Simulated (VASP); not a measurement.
# SnO2 (P4_2/mnm) in VASP: notebook, part 2 of 2

VASP 6.6.1. The steps go on from the part before.

### 3 Single point, HSE06

Input file POSCAR:

```
SnO2
1.0
    4.8274600320      4.8274600320      0.0000000000
   -4.8274600320      4.8274600320      0.0000000000
    0.0000000000      0.0000000000      6.4759066843
Sn O
8 16
Direct
    0.0000000000      0.5000000000      0.2500000000
    0.5000000000      0.0000000000      0.2500000000
    0.0000000000      0.0000000000      0.0000000000
    0.5000000000      0.5000000000      0.0000000000
    0.0000000000      0.5000000000      0.7500000000
    0.5000000000      0.0000000000      0.7500000000
    0.0000000000      0.0000000000      0.5000000000
    0.5000000000      0.5000000000      0.5000000000
    0.0000000000      0.8065971048      0.2500000000
    0.5000000000      0.3065971048      0.2500000000
    0.0000000000      0.1934028952      0.2500000000
    0.5000000000      0.6934028952      0.2500000000
    0.3065971048      0.0000000000      0.0000000000
    0.8065971048      0.5000000000      0.0000000000
    0.1934028952      0.5000000000      0.0000000000
    0.6934028952      0.0000000000      0.0000000000
    0.0000000000      0.8065971048      0.7500000000
    0.5000000000      0.3065971048      0.7500000000
    0.0000000000      0.1934028952      0.7500000000
    0.5000000000      0.6934028952      0.7500000000
    0.3065971048      0.0000000000      0.5000000000
    0.8065971048      0.5000000000      0.5000000000
    0.1934028952      0.5000000000      0.5000000000
    0.6934028952      0.0000000000      0.5000000000
```

Input file INCAR.step1:

```
SYSTEM = SnO2
PREC = Accurate
ENCUT = 520
EDIFF = 1E-5
ISMEAR = 0
SIGMA = 0.01
LREAL = Auto
LASPH = .TRUE.
NELM = 100
ALGO = Normal
ISIF = 2
LWAVE = .TRUE.
NBANDS = 122
GGA = PE
```

Input file INCAR.step2:

```
SYSTEM = SnO2
PREC = Accurate
ENCUT = 520
EDIFF = 1E-6
ISMEAR = 0
SIGMA = 0.01
LREAL = Auto
LASPH = .TRUE.
NELM = 100
ALGO = Normal
ISIF = 2
LWAVE = .FALSE.
LCHARG = .TRUE.
GGA = PE
LHFCALC = .TRUE.
HFSCREEN = 0.2079
PRECFOCK = Fast
LELF = .TRUE.
LVHAR = .TRUE.
NBANDS = 122
ISTART = 1
```

Input file KPOINTS:

```
Automatic mesh
0
Gamma
  1 1 1
  0.25 0.25 0.25
```

Potentials or basis: VASP PAW PBE potentials, release 64 (Sn_d, O).

Started as:

```console
cat potpaw_PBE.64/Sn_d/POTCAR potpaw_PBE.64/O/POTCAR > POTCAR
cp INCAR.step1 INCAR
mpirun -np 1 vasp_std > vasp.out
cp INCAR.step2 INCAR
mpirun -np 1 vasp_std > vasp.out
```

OUTCAR:

```text
SYSTEM = SnO2
   PREC = Accurate
   ENCUT = 520
   EDIFF = 1E-6
   ISMEAR = 0
   LREAL = Auto
   LASPH = .TRUE.
   NELM = 100
   ISIF = 2
   GGA = PE
   LHFCALC = .TRUE.
   HFSCREEN = 0.2079
   PRECFOCK = Fast
   ISTART = 1

 ion  position               nearest neighbor table
   1  0.000  0.500  0.250-  14 2.09  15 2.09  22 2.09  23 2.09   9 2.09  11 2.09   5 3.24   5 3.24

   2  0.500  0.000  0.250-  13 2.09  16 2.09  21 2.09  24 2.09  10 2.09  12 2.09   6 3.24   6 3.24

   3  0.000  0.000  0.000-   9 2.09  11 2.09  17 2.09  19 2.09  13 2.09  16 2.09   7 3.24   7 3.24
[... 34 lines left out ...]
 A1 = (   4.8274600320,   4.8274600320,   0.0000000000)
[... 327 lines left out ...]
  Total      -13.9882526    -13.9882526    -18.9791444      0.0000000      0.0000000      0.0000000
  in kB      -74.2516478    -74.2516478   -100.7440167      0.0000000      0.0000000      0.0000000
  external PRESSURE =     -83.0824374 kB  Pullay stress =       0.0000000 kB

 VOLUME and BASIS-vectors are now :
 -----------------------------------------------------------------------------
  energy-cutoff  :      520.00
  volume of cell :      301.83
      direct lattice vectors                 reciprocal lattice vectors
     4.827460032  4.827460032  0.000000000     0.103574136  0.103574136  0.000000000
    -4.827460032  4.827460032  0.000000000    -0.103574136  0.103574136  0.000000000
     0.000000000  0.000000000  6.475906684     0.000000000  0.000000000  0.154418531

 POSITION                                       TOTAL-FORCE (eV/Angst)
 -----------------------------------------------------------------------------------
     -2.41373      2.41373      1.61898         0.000000     -0.000000      0.000000
      2.41373      2.41373      1.61898         0.000000     -0.000000      0.000000
      0.00000      0.00000      0.00000         0.000000     -0.000000      0.000000
      0.00000      4.82746      0.00000         0.000000     -0.000000      0.000000
     -2.41373      2.41373      4.85693         0.000000     -0.000000     -0.000000
      2.41373      2.41373      4.85693         0.000000     -0.000000     -0.000000
[... 16 lines left out ...]
     -1.48009      3.34737      3.23795        -0.066328     -0.066328     -0.000000
      3.34737      3.34737      3.23795        -0.066328     -0.066328     -0.000000
 -----------------------------------------------------------------------------------
    total drift:                               -0.000000     -0.000000     -0.000000

  FREE ENERGIE OF THE ION-ELECTRON SYSTEM (eV)
  ---------------------------------------------------
  free  energy   TOTEN  =      -189.2415879090 eV

  energy  without entropy=     -189.2415879090  energy(sigma->0) =     -189.24158791
```

OSZICAR.step1:

```text
N       E                     dE             d eps       ncg     rms          rms(c)
DAV:   1     0.395744455236E+04    0.39574E+04   -0.86552E+04   268   0.267E+03
DAV:   2     0.865424733092E+03   -0.30920E+04   -0.29522E+04   244   0.862E+02
DAV:   3    -0.649416477238E+02   -0.93037E+03   -0.88785E+03   270   0.328E+02
DAV:   4    -0.169192002608E+03   -0.10425E+03   -0.10203E+03   288   0.121E+02
DAV:   5    -0.173533559532E+03   -0.43416E+01   -0.42948E+01   272   0.249E+01    0.306E+01
DAV:   6    -0.148697412373E+03    0.24836E+02   -0.94086E+01   376   0.727E+01    0.107E+01
DAV:   7    -0.149414025334E+03   -0.71661E+00   -0.10838E+01   272   0.982E+00    0.666E+00
DAV:   8    -0.149406545081E+03    0.74803E-02   -0.18245E+00   320   0.677E+00    0.205E+00
DAV:   9    -0.149300619567E+03    0.10593E+00   -0.72056E-01   344   0.558E+00    0.459E-01
DAV:  10    -0.149302133220E+03   -0.15137E-02   -0.50400E-02   360   0.126E+00    0.114E-01
DAV:  11    -0.149302793339E+03   -0.66012E-03   -0.40597E-03   344   0.359E-01    0.422E-02
DAV:  12    -0.149302838119E+03   -0.44781E-04   -0.31191E-04   288   0.868E-02    0.386E-02
DAV:  13    -0.149302814361E+03    0.23758E-04   -0.14938E-04   264   0.830E-02    0.759E-03
DAV:  14    -0.149302814846E+03   -0.48475E-06   -0.20841E-05   176   0.161E-02
   1 F= -.14930281E+03 E0= -.14930281E+03  d E =-.330521E-69
```

Wall time 45 min (1 thread of AMD EPYC 7R43 (Zen 3), shared host); peak memory 0.48 GiB.

Results:

```yaml
Free_energy: -189.2416 eV
Pressure: -8.3 GPa
Largest_force: 0.094 eV/Å
```

Forces in eV/Å, atoms in the order of the input:
```
Sn   0.000  0.000  0.000
Sn   0.000  0.000  0.000
Sn   0.000  0.000  0.000
Sn   0.000  0.000  0.000
Sn   0.000  0.000  0.000
Sn   0.000  0.000  0.000
Sn   0.000  0.000  0.000
Sn   0.000  0.000  0.000
O   -0.066  0.066  0.000
O   -0.066  0.066  0.000
O    0.066 -0.066  0.000
O    0.066 -0.066  0.000
O    0.066  0.066  0.000
O    0.066  0.066  0.000
O   -0.066 -0.066  0.000
O   -0.066 -0.066  0.000
O   -0.066  0.066  0.000
O   -0.066  0.066  0.000
O    0.066 -0.066  0.000
O    0.066 -0.066  0.000
O    0.066  0.066  0.000
O    0.066  0.066  0.000
O   -0.066 -0.066  0.000
O   -0.066 -0.066  0.000
```

Caveat: the k points lie up to 0.97 Å⁻¹ apart, too coarse for converged energies, forces and pressures; the PAW data sets were made with another functional, which shifts forces and pressure a little.
